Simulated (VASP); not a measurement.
## WS2: single point with PBE+D3(BJ)

The system is WS2.

```xyz
6
Lattice="3.1542 0.0000 0.0000 -1.5771 2.7316 0.0000 0.0000 0.0000 12.1399" Properties=species:S:1:pos:R:3 pbc="T T T"
W     0.0000    1.8211    3.0350
W     1.5771    0.9105    9.1049
S    -0.2866    1.6556    7.8164
S     1.2905    0.7451    1.7464
S    -0.2866    1.6556   10.9658
S     1.2905    0.7451    4.8958
```

This cell differs from its parent crystal: all S atoms moved +0.438 Å, as atom 3 towards its neighbour atom 2 (W) at 2.407 Å.

```yaml
Program: VASP 6.6.1
Task: single point
Functional: PBE
Dispersion: D3(BJ)
Potentials_or_basis: VASP PAW PBE potentials, release 64 (W_sv, S)
Cutoff: 520 eV
k_mesh: 12 × 12 × 4
Occupations: gaussian, width 0.05 eV
Spin: no spin polarisation
Dipole_correction: no
Further_INCAR_settings: ALGO = Normal; EDIFF = 1e-06; NBANDS = 35
```

| Quantity | Value |
| --- | --- |
| Pressure | 16.7 GPa |
| Largest force | 14.280 eV/Å |
| Band gap on the k mesh | zero (filled and empty bands touch) |
| Dispersion energy per atom | -0.436 eV |

Forces on the atoms (eV/Å):
```
W   -5.348 -3.088  9.438
W   -8.014 -4.627 10.876
S    6.917  3.993 -8.695
S    4.001  2.310 -7.295
S    1.083  0.625 -2.174
S    1.362  0.786 -2.150
```

Stress tensor (GPa, compression positive):
```
 16.20   0.37 -14.46
  0.37  15.77  -8.35
-14.46  -8.35  18.16
```

Levels at points of the mesh, in eV from the Fermi level:
| k point | band 24 | band 25 | band 26 | band 27 | band 28 | band 29 |
| --- | --- | --- | --- | --- | --- | --- |
| (0.00, 0.00, 0.00) | -0.60 | -0.15 | -0.08 | 0.21 | 0.49 | 0.89 |
| (0.50, 0.00, 0.00) | -1.88 | -1.59 | -0.85 | 1.20 | 1.46 | 1.83 |
| (0.00, 0.50, 0.00) | -2.04 | -0.93 | -0.41 | 1.11 | 1.25 | 1.60 |
| (0.00, 0.00, 0.50) | -0.61 | -0.14 | -0.04 | 0.21 | 0.47 | 0.90 |
| (0.50, 0.00, 0.50) | -1.84 | -1.63 | -0.86 | 1.25 | 1.46 | 1.83 |
| (0.00, 0.50, 0.50) | -2.09 | -0.86 | -0.44 | 1.12 | 1.26 | 1.52 |

Wall time 4.9 min on 1 thread of AMD EPYC 9R45 96-Core Processor (Zen 5), with other jobs on the host, peak memory 0.53 GiB.

Caveat: the cell differs from its parent crystal (all S atoms moved +0.438 Å, as atom 3 towards its neighbour atom 2 (W) at 2.407 Å); the cell stands under pressure; spin-orbit coupling is left out, which moves the levels of the heavy elements; forces of over 1 eV/Å act on the atoms, so gaps and moduli don't describe the material at rest.
